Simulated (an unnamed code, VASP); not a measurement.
# Pt3Br: VASP beside the unnamed code

File INCAR:

```
  PREC = Accurate
  ENCUT = 500
  EDIFF = 1E-6
  ISMEAR = 0
  SIGMA = 0.1
  LREAL = False
  LASPH = True
  NELM = 200
  ALGO = Normal
  ISIF = 2
  LWAVE = False
  LCHARG = False
  ISPIN = 2
  MAGMOM = 1 1 1 0
  LORBIT = 11
  LMAXMIX = 4
  GGA = PE
  NBANDS = 30
  GGA_COMPAT = False
```

KPOINTS

```
Automatic mesh
0
Gamma
  6 6 6
```

Contents of POSCAR:

```
Pt3Br
1.0
   -2.0376989427      2.0376989427      4.5517430927
    2.0376989427     -2.0376989427      4.5517430927
    2.0376989427      2.0376989427     -4.5517430927
Pt Br
3 1
Direct
    0.5000000000      0.5000000000      0.0000000000
    0.2500000000      0.7500000000      0.5000000000
    0.7500000000      0.2500000000      0.5000000000
    0.0000000000      0.0000000000      0.0000000000
```

Input for the unnamed code:

```yaml
crystal:
  lattice:
    - [-2.0376989427, 2.0376989427, 4.5517430927]
    - [2.0376989427, -2.0376989427, 4.5517430927]
    - [2.0376989427, 2.0376989427, -4.5517430927]
  atoms:
    - { symbol: Pt, position: [0.5, 0.5, 0.0], spin: 1.0 }
    - { symbol: Pt, position: [0.25, 0.75, 0.5], spin: 1.0 }
    - { symbol: Pt, position: [0.75, 0.25, 0.5], spin: 1.0 }
    - { symbol: Br, position: [0.0, 0.0, 0.0] }
basis:
  ecutwfc: 420
kpoints:
  mp_grid: { grid: [6, 6, 6] }
hamiltonian:
  xc: pbe
scf:
  occupations: { method: gaussian, width: 0.1 }
  lower_state_search: "off"
output:
  forces: true
  stress: true
  eigenvalues: true
  populations: true
magnetization:
  spin_polarized: true
```

Alike in both runs: task single point; functional PBE; k mesh 6 × 6 × 6; occupations gaussian, width 0.1 eV; collinear spin.

```csv
,VASP,unnamed code
version,VASP 6.6.1,unnamed code
potentials or method,"VASP PAW PBE potentials, release 64 (Pt, Br)","scalar-relativistic, plane waves, PAW"
plane-wave cutoff (eV),500,420
valence electrons in the cell,37,61
```

|  | VASP | unnamed code | unnamed code less VASP |
| --- | --- | --- | --- |
| gap on the k mesh at the Fermi level (eV) | none | none | - |
| pressure (GPa) | -10.7 | -10.6 | +0.15 |
| traceless stress, the component that is largest in VASP (GPa) | -0.77 | -0.78 | -0.010 |
| net moment per atom (μB) | 0.00 | 0.00 | 0.000 |

A gap of «none» marks a metal or a gap that the smearing closes. With one functional, cell and mesh, what is left measures potentials, basis and numerics. VASP's potentials hold 37 valence electrons a cell and the unnamed code's 61, so a difference there can come from the potentials and not from the codes. The unnamed code's warnings: seeded moment not kept.

The k mesh is coarse, so the values compare programs but aren't converged. Neither program's run includes spin-orbit coupling.

Time and hardware:

- unnamed code: 25 s of wall time on 1 thread of an Arm Neoverse V1, started by `dft run input.yaml --threads 1 --pin off --max-ram 2560MiB --backend cpu --events-out ev --progress --plain --runs-dir out`.

Each run was timed once on a host shared with other jobs, which can slow it. A time includes anything else that the run computed. The unnamed code was a development build. These times show the scale of the cost.
